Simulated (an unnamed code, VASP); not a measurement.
This is a calculation of YN for VASP 6.6.1.

The input INCAR:

```
PREC     = Accurate       # precision mode
ENCUT    = 600            # plane-wave cutoff, eV
EDIFF    = 1E-6           # SCF threshold, eV
ISMEAR   = -1             # smearing method
SIGMA    = 0.05           # smearing width, eV
LREAL    = F              # projectors in reciprocal space
LASPH    = T              # aspherical terms in the spheres
NELM     = 120            # most SCF steps
ALGO     = Normal         # electronic algorithm
ISIF     = 2              # what is computed and relaxed
LWAVE    = F              # write WAVECAR
LCHARG   = F              # write CHGCAR
GGA      = PS             # functional
NBANDS   = 15             # bands
GGA_COMPAT= F
```

Contents of KPOINTS:

```
regular mesh
0
Gamma
  9 9 9
```

The input POSCAR:

```
YN
1.0
    0.0000000000      2.4055432573      2.4055432573
    2.4055432573      0.0000000000      2.4055432573
    2.4055432573      2.4055432573      0.0000000000
Y N
1 1
Direct
    0.0000000000      0.0000000000      0.0000000000
    0.5000000000      0.5000000000      0.5000000000
```

Potentials or basis: VASP PAW PBE potentials, release 64 (Y_sv, N).

Launch:

```sh
$ cat potpaw_PBE.64/Y_sv/POTCAR potpaw_PBE.64/N/POTCAR > POTCAR
$ mpirun -np 1 vasp_std > vasp.out
```

Question: Translate it to the unnamed code. Potentials there: unnamed-code PAW.

Answer: As run (the cutoff follows the program's own potentials):

input.yaml

```yaml
crystal:
  lattice:
    - [0.0, 2.4055432573, 2.4055432573]
    - [2.4055432573, 0.0, 2.4055432573]
    - [2.4055432573, 2.4055432573, 0.0]
  atoms:
    - { symbol: "Y", position: [0.0, 0.0, 0.0] }
    - { symbol: "N", position: [0.5, 0.5, 0.5] }
hamiltonian:
  xc: pbesol
  pseudopotentials: { kind: paw }
kpoints:
  mp_grid: { grid: [9, 9, 9] }
scf:
  occupations: { method: fermi_dirac, width: 0.05 }
output:
  forces: true
  stress: true
  eigenvalues: true
```

Potentials or basis: unnamed-code PAW.

Run with:

```bash
$ dft run input.yaml --threads 2 --pin off --max-ram 5632MiB --backend cpu --events-out ev --progress --plain --runs-dir out
```

Both were run:

|  | VASP | unnamed code | unnamed code less VASP |
| --- | --- | --- | --- |
| gap on the k mesh at the Fermi level (eV) | 0.08 | 0.09 | +0.004 |
| least direct gap on the mesh (eV) | 0.45 | 0.45 | +0.004 |
| pressure (GPa) | 4.9 | 5.1 | +0.25 |

VASP's potentials were made for PBE, not for PBEsol. With one functional, cell and mesh, what is left measures potentials, basis and numerics.

Noted on the unnamed code's run: odd divisions of the mesh miss points on the zone boundary, where band edges often lie, so the gap on the mesh can be too wide.

How long it took:

- unnamed code: 0.88 s of wall time on 2 threads of an Intel Xeon Platinum 8259CL (Skylake/Cascade Lake), started by `dft run input.yaml --threads 2 --pin off --max-ram 5632MiB --backend cpu --events-out ev --progress --plain --runs-dir out`.

Each run was timed once on a host shared with other jobs, which can slow it. A run may also have computed things that aren't shown. The unnamed code was a development build.
